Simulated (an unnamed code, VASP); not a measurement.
**Two plane-wave programs on Ni**

The input INCAR:

```
PREC = Accurate ; ENCUT = 520
EDIFF = 1E-7 ; ISMEAR = 0
SIGMA = 0.15 ; LREAL = False
LASPH = True ; NELM = 150
ALGO = Normal ; ISIF = 2
LWAVE = False ; LCHARG = True
ISPIN = 2 ; MAGMOM = 0.81
LORBIT = 11 ; LMAXMIX = 4
GGA = PE ; LELF = True
LVHAR = True ; NBANDS = 15
```

Contents of KPOINTS:

```
regular mesh
0
Gamma
  26 26 26
```

File POSCAR:

```
Ni
1.0
    0.0000000000      1.6199024453      2.1058731788
    1.6199024453      0.0000000000      2.1058731788
    1.6199024453      1.6199024453      0.0000000000
Ni
1
Direct
    0.0000000000      0.0000000000      0.0000000000
```

Input for the unnamed code:

```yaml
crystal:
  lattice:
    - [0.0, 1.6199024453, 2.1058731788]
    - [1.6199024453, 0.0, 2.1058731788]
    - [1.6199024453, 1.6199024453, 0.0]
  atoms:
    - { symbol: Ni, position: [0.0, 0.0, 0.0], spin: 0.81 }
basis:
  ecutwfc: 420
kpoints:
  mp_grid: { grid: [26, 26, 26] }
hamiltonian:
  xc: pbe
scf:
  occupations: { method: gaussian, width: 0.15 }
output:
  forces: true
  stress: true
  eigenvalues: true
  populations: true
magnetization:
  spin_polarized: true
```

Alike in both runs: task single point; functional PBE; k mesh 26 × 26 × 26; occupations gaussian, width 0.15 eV; collinear spin.

|  | VASP | unnamed code |
| --- | --- | --- |
| version | VASP 6.6.1 | unnamed code |
| potentials or method | VASP PAW PBE potentials, release 64 (Ni) | scalar-relativistic, plane waves, PAW |
| plane-wave cutoff (eV) | 520 | 420 |
| valence electrons in the cell | 10 | 18 |

The unnamed code gave:

```
gap on the k mesh at the Fermi level (eV)                     : none
pressure (GPa)                                                : 4.0
traceless stress, the component that is largest in VASP (GPa) : -28.09
net moment per atom (μB)                                      : 0.55
size of the moment on the site where the two differ most (μB) : 0.58
```

Problem. What did VASP give for the same quantities?

Solution. gap on the k mesh at the Fermi level (eV): none; pressure (GPa): 3.8; traceless stress, the component that is largest in VASP (GPa): -27.44; net moment per atom (μB): 0.53; size of the moment on the site where the two differ most (μB): 0.54.

Site moments also hang on the region over which each program counts them. A gap of «none» marks a metal or a gap that the smearing closes. The functional is the same, so the differences come from potentials, cutoffs and numerics. VASP's potentials hold 10 valence electrons a cell and the unnamed code's 18, so a difference there can come from the potentials and not from the codes.

How long it took:

|  | unnamed code | VASP |
| --- | --- | --- |
| wall time | 44 s | not given |
| run on | 1 thread | 1 core |
| processor | Arm Neoverse V2 | virtual AMD Turin |
| launch command | `dft run input.yaml --threads 1 --pin off --max-ram 2560MiB --backend cpu --events-out ev --progress --plain --runs-dir out` | `mpirun -np 1 vasp_std > vasp.out` |

Each time is that of a single run on a host shared with other jobs, which can slow it. A run may also have computed things that aren't shown. The unnamed code was a development build. These times show the scale of the cost.
